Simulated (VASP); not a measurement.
# CdS (P3m1) in VASP: phonons with r2SCAN

Aim: the phonons of CdS with r2SCAN.

All numbers are computed with VASP 6.6.1; they aren't measurements. Logs are shortened: lines on timing, memory, paths and dates and some standing lists are left out, and cuts for length are marked.

### Step 1. The cell of the first run

The structure is trigonal, space group P3m1 (No. 156). The conventional cell has a = 4.261 Å, b = 4.261 Å, c = 5.804 Å, α = 90.00°, β = 90.00°, γ = 120.00°. Within 3.2 Å of Cd (site symmetry 3m) lie 3 S at 2.46 Å. S (site symmetry 3m) has 3 Cd at 2.46 Å within 3.2 Å.

### Step 2. Phonons, r2SCAN

Contents of INCAR:

```
ALGO = Normal
EDIFF = 1E-8
ENCUT = 550
GGA_COMPAT = False
IBRION = 6
ISIF = 2
ISMEAR = 0
LASPH = True
LCHARG = False
LMIXTAU = True
LREAL = False
LWAVE = False
METAGGA = R2SCAN
NELM = 120
NFREE = 2
NSW = 1
POTIM = 0.015
PREC = Accurate
SIGMA = 0.01
```

Contents of KPOINTS:

```
k-points
0
Gamma
  6 6 4
```

Contents of POSCAR:

```
CdS
1.0
    4.2611695900      0.0000000000      0.0000000000
   -2.1305847900      3.6902811100      0.0000000000
    0.0000000000      0.0000000000      5.8041729400
Cd S
1 1
Direct
    0.0000000000      0.0000000000      0.4426919195
    0.6666666703      0.3333333297      0.4343080808
```

Potentials or basis: VASP PAW PBE potentials, release 64 (Cd, S).

Started as:

```sh
> cat potpaw_PBE.64/Cd/POTCAR potpaw_PBE.64/S/POTCAR > POTCAR
> mpirun -np 1 vasp_std > vasp.out
```

OUTCAR:

```text
EDIFF = 1E-8
   ENCUT = 550
   IBRION = 6
   ISIF = 2
   ISMEAR = 0
   LASPH = True
   LREAL = False
   METAGGA = R2SCAN
   NELM = 120
   NFREE = 2
   NSW = 1
   POTIM = 0.015
   PREC = Accurate

 ion  position               nearest neighbor table
   1  0.000  0.000  0.443-   2 2.46   2 2.46   2 2.46
   2  0.667  0.333  0.434-   1 2.46   1 2.46   1 2.46

  LATTYP: Found a hexagonal cell.
 ALAT       =     4.2611695900
 C/A-ratio  =     1.3621079418

  Lattice vectors:

 A1 = (   4.2611695900,   0.0000000000,   0.0000000000)
 A2 = (  -2.1305847900,   3.6902811100,   0.0000000000)
 A3 = (   0.0000000000,   0.0000000000,   5.8041729400)

Analysis of symmetry for initial positions (statically):
=====================================================================
 Subroutine PRICEL returns:
 Original cell was already a primitive cell.

 Routine SETGRP: Setting up the symmetry group for a
 hexagonal supercell.

 Subroutine GETGRP returns: Found  6 space group operations
 (whereof  6 operations were pure point group operations)
 out of a pool of 24 trial point group operations.

The static configuration has the point symmetry C_3v.

Analysis of symmetry for dynamics (positions and initial velocities):
=====================================================================
 Subroutine PRICEL returns:
 Original cell was already a primitive cell.

 Routine SETGRP: Setting up the symmetry group for a
 hexagonal supercell.

 Subroutine GETGRP returns: Found  6 space group operations
 (whereof  6 operations were pure point group operations)
 out of a pool of 24 trial point group operations.

The dynamic configuration has the point symmetry C_3v.

 Subroutine INISYM returns: Found  6 space group operations
 (whereof  6 operations are pure point group operations),
 and found     1 'primitive' translations

----------------------------------------------------------------------------------------

                                     Primitive cell

  volume of cell :      91.2701

  direct lattice vectors                    reciprocal lattice vectors
     4.261169590  0.000000000  0.000000000     0.234677353  0.135491033  0.000000000
    -2.130584790  3.690281110  0.000000000     0.000000000  0.270982066  0.000000000
     0.000000000  0.000000000  5.804172940     0.000000000  0.000000000  0.172289835

  length of vectors
     4.261169590  4.261169583  5.804172940     0.270982066  0.270982066  0.172289835

  position of ions in fractional coordinates (direct lattice)
     0.000000000  0.000000000  0.442691919
     0.666666670  0.333333330  0.434308081

  ion indices of the primitive-cell ions
   primitive index   ion index
                 1           1
                 2           2

----------------------------------------------------------------------------------------

 KPOINTS: k-points

Automatic generation of k-mesh.
 Grid dimensions read from file:
 generate k-points for:    6    6    4

 Generating k-lattice:

  Cartesian coordinates                     Fractional coordinates (reciprocal lattice)
     0.039112892  0.022581839  0.000000000     0.166666667  0.000000000  0.000000000
     0.000000000  0.045163678  0.000000000     0.000000000  0.166666667  0.000000000
     0.000000000  0.000000000  0.043072459     0.000000000  0.000000000  0.250000000

  Length of vectors
     0.045163678  0.045163678  0.043072459

  Shift w.r.t. Gamma in fractional coordinates (k-lattice)
     0.000000000  0.000000000  0.000000000

 Subroutine IBZKPT returns following result:
 ===========================================

 Found     24 irreducible k-points:

 Following reciprocal coordinates:
            Coordinates               Weight
  0.000000  0.000000  0.000000      1.000000
  0.166667  0.000000  0.000000      6.000000
  0.333333 -0.000000  0.000000      6.000000
  0.500000 -0.000000  0.000000      3.000000
  0.166667  0.166667  0.000000      6.000000
  0.333333  0.166667  0.000000     12.000000
[... 16 lines left out ...]
  0.333333  0.166667  0.500000     12.000000
  0.333333  0.333333  0.500000      2.000000
   k-points           NKPTS =     24   k-points in BZ     NKDIM =     24   number of bands    NBANDS=     13
   number of dos      NEDOS =    301   number of ions     NIONS =      2
   total plane-waves  NPLWV =  62208
   dimension x,y,z NGX =    36 NGY =   36 NGZ =   48
   dimension x,y,z NGXF=    72 NGYF=   72 NGZF=   96
   ions per type =               1   1
   NGX,Y,Z   is equivalent  to a cutoff of  14.05, 14.05, 13.75 a.u.
   NGXF,Y,Z  is equivalent  to a cutoff of  28.09, 28.09, 27.50 a.u.
 SYSTEM =  unknown system
   PREC   = accura    normal or accurate (medium, high low for compatibility)
   ISTART =      0    job   : 0-new  1-cont  2-samecut
   ICHARG =      2    charge: 1-file 2-atom 10-const
   ISPIN  =      1    spin polarized calculation?
   LNONCOLLINEAR =      F non collinear calculations
   LSORBIT =      F    spin-orbit coupling
   LASPH  =      T    aspherical Exc in radial PAW
   ENCUT  =  550.0 eV  40.42 Ry    6.36 a.u.   8.15  8.15 11.10*2*pi/ulx,y,z
   NELM   =    120;   NELMIN=  2; NELMDL= -5     # of ELM steps
   EDIFF  = 0.1E-07   stopping-criterion for ELM
   LREAL  =      F    real-space projection
   EDIFFG = 0.1E-06   stopping-criterion for IOM
   NSW    =     61    number of steps for IOM
   IBRION =      6    ionic relax: 0-MD 1-quasi-New 2-CG
   NFREE  =      2    steps in history (QN), initial steepest desc. (CG)
   ISIF   =      2    stress and relaxation
   ISYM   =      2    0-nonsym 1-usesym 2-fastsym
   POTIM  = 0.0150    time-step for ionic-motion
   TEBEG  =    0.0;   TEEND  =   0.0 temperature during run
   PSTRESS=    0.0 pullay stress
   NELECT =      18.0000    total number of electrons
   NUPDOWN=      -1.0000    fix difference up-down
   EMIN   =  10.00;   EMAX   =-10.00  energy-range for DOS
   EFERMI =   0.00;   METHOD = LEGACY
   ISMEAR =     0;   SIGMA  =   0.01  broadening in eV -4-tet -1-fermi 0-gaus
   EFERMI_NEDOS =   21; number of points for ismear=-14 and -15
   IALGO  =     38    algorithm
   IMIX   =      4    mixing-type and parameters
     AMIX     =   0.40;   BMIX     =  1.00
     AMIX_MAG =   1.60;   BMIX_MAG =  1.00
  volume/ion in A,a.u.               =      45.64       307.96
  Fermi-wavevector in a.u.,A,eV,Ry     =   0.952919  1.800756 12.354841  0.908055
  Thomas-Fermi vector in A             =   2.081527
   LORBIT       =      0    0 simple, 1 ext, 2 COOP (PROOUT), +10 PAW based schemes
   METAGGA = R2SCAN    functional components
   LHFCALC =     F    Hartree Fock is set to
   AEXX    =    0.0000 exact exchange contribution
   IVDW    =     0    specifies the selected vdW correction
   LEPSILON=     F    determine dielectric tensor
   LRPA    =     F    only Hartree local field effects (RPA)
 finite differences with symmetry
 non-spin polarized calculation
 Gauss-broadening in eV      SIGMA  =   0.01
  energy-cutoff  :      550.00
  volume of cell :       91.27
 maximum number of plane-waves:      2700
 NGX is ok and might be reduce to    36

--------------------------------------- Ionic step        1  -------------------------------------------

 number of electron      17.9999999 magnetization

 Free energy of the ion-electron system (eV)
  ---------------------------------------------------
  ext. energy  EPLUGINS =         0.00000000
  ---------------------------------------------------
  free energy    TOTEN  =       -29.02443665 eV

  energy without entropy =      -29.02443665  energy(sigma->0) =      -29.02443665

------------------------ aborting loop because EDIFF is reached ----------------------------------------

  FORCE on cell =-STRESS in cart. coord.  units (eV):
  Direction    XX          YY          ZZ          XY          YZ          ZX
  --------------------------------------------------------------------------------------
  -------------------------------------------------------------------------------------
  Total       -0.5607201     -0.5607201     -0.0547196     -0.0000000      0.0000000      0.0000000
  in kB       -9.8430143     -9.8430142     -0.9605617     -0.0000000      0.0000000      0.0000000
  external PRESSURE =      -6.8821967 kB  Pullay stress =       0.0000000 kB
[... 275 lines left out ...]
--------------------------------------- Ionic step        9  -------------------------------------------

 number of electron      17.9999999 magnetization

 Free energy of the ion-electron system (eV)
  ---------------------------------------------------
  ext. energy  EPLUGINS =         0.00000000
  ---------------------------------------------------
  free energy    TOTEN  =       -29.02420919 eV

  energy without entropy =      -29.02420919  energy(sigma->0) =      -29.02420919

 E-fermi :  -2.2956     XC(G=0):  -6.4649

 val. band max:       -2.3393630799   @ k =   0.0000   0.0000   0.5000
 cond. band min:      -0.4377421105   @ k =   0.0000   0.0000   0.0000
 fundamental gap:      1.9016209694
 Fermi energy:        -2.2955773551

 k-point     1 :       0.0000    0.0000    0.0000
  band No.  band energies     occupation
      1     -14.4553      2.00000
      2     -10.2297      2.00000
      3     -10.2297      2.00000
      4      -9.7126      2.00000
      5      -9.7126      2.00000
      6      -9.5169      2.00000
      7      -3.4610      2.00000
      8      -2.3437      2.00000
      9      -2.3437      2.00000
     10      -0.4377      0.00000
     11       3.5531      0.00000
     12       5.0870      0.00000
     13       5.0870      0.00000
[... 395 lines left out ...]
  FREE ENERGIE OF THE ION-ELECTRON SYSTEM (eV)
  ---------------------------------------------------
  free  energy   TOTEN  =       -29.0242091887 eV

  energy  without entropy=      -29.0242091887  energy(sigma->0) =      -29.02420919

 INTERNAL STRAIN TENSORS FROM DISPLACED ATOMS
 ============================================

 INTERNAL STRAIN TENSOR FOR ION    1 for displacements in x,y,z  (eV/Angst):
          X           Y           Z          XY          YZ          ZX
  --------------------------------------------------------------------------------
  x     0.00000    -0.00000     0.00000     8.85506    -0.00000    -0.37665
  y     8.85506    -8.85506     0.00000    -0.00000    -0.37665    -0.00000
  z    -0.37783    -0.37783    -0.05861    -0.00000     0.00000     0.00000

 INTERNAL STRAIN TENSOR FOR ION    2 for displacements in x,y,z  (eV/Angst):
          X           Y           Z          XY          YZ          ZX
  --------------------------------------------------------------------------------
  x    -0.00000     0.00000     0.00000    -8.85414     0.00000     0.37522
  y    -8.85414     8.85414     0.00000     0.00000     0.37522     0.00000
  z     0.37841     0.37841     0.06314     0.00000     0.00000     0.00000

 Eigenvectors and eigenvalues of the dynamical matrix
 ----------------------------------------------------

   1 f  =    8.682915 THz    54.556363 2PiTHz  289.630862 cm-1    35.909634 meV
             X         Y         Z           dx          dy          dz
      0.000000  0.000000  2.569460     0.432731    0.185139   -0.000000
      2.130585  1.230094  2.520799    -0.811184   -0.347056    0.000000
[... 21 lines left out ...]
   6 f/i=    0.010806 THz     0.067894 2PiTHz    0.360437 cm-1     0.044689 meV
             X         Y         Z           dx          dy          dz
      0.000000  0.000000  2.569460    -0.000000    0.000000    0.878982
      2.130585  1.230094  2.520799    -0.000000    0.000000    0.476855

 ELASTIC MODULI CONTR FROM IONIC RELAXATION (kBar)
 Direction    XX          YY          ZZ          XY          YZ          ZX
 --------------------------------------------------------------------------------
 XX        -187.8305    170.0633     -1.4298     -0.0000      7.5975      0.0000
 YY         170.0633   -187.8305     -1.4298     -0.0000     -7.5975     -0.0000
 ZZ          -1.4298     -1.4298     -0.2301     -0.0000      0.0000     -0.0000
 XY          -0.0000     -0.0000     -0.0000   -178.9469     -0.0000      7.5975
 YZ           7.5975     -7.5975      0.0000     -0.0000     -0.3226     -0.0000
 ZX           0.0000     -0.0000     -0.0000      7.5975     -0.0000     -0.3226
 --------------------------------------------------------------------------------
```

Run time: 67 min. Hardware: 1 thread of Oxide Virtual Turin-like, shared host; peak memory 0.39 GiB.

Results:

* Highest phonon frequency at Γ, LO-TO splitting left out: 290 cm⁻¹

Phonon frequencies in cm⁻¹ (negative: imaginary):
```
              q point       frequencies
(0.000, 0.000, 0.000)  0 0 0 55 290 290
```

Caveat: the PAW data sets were made with another functional, which shifts forces and pressure a little.
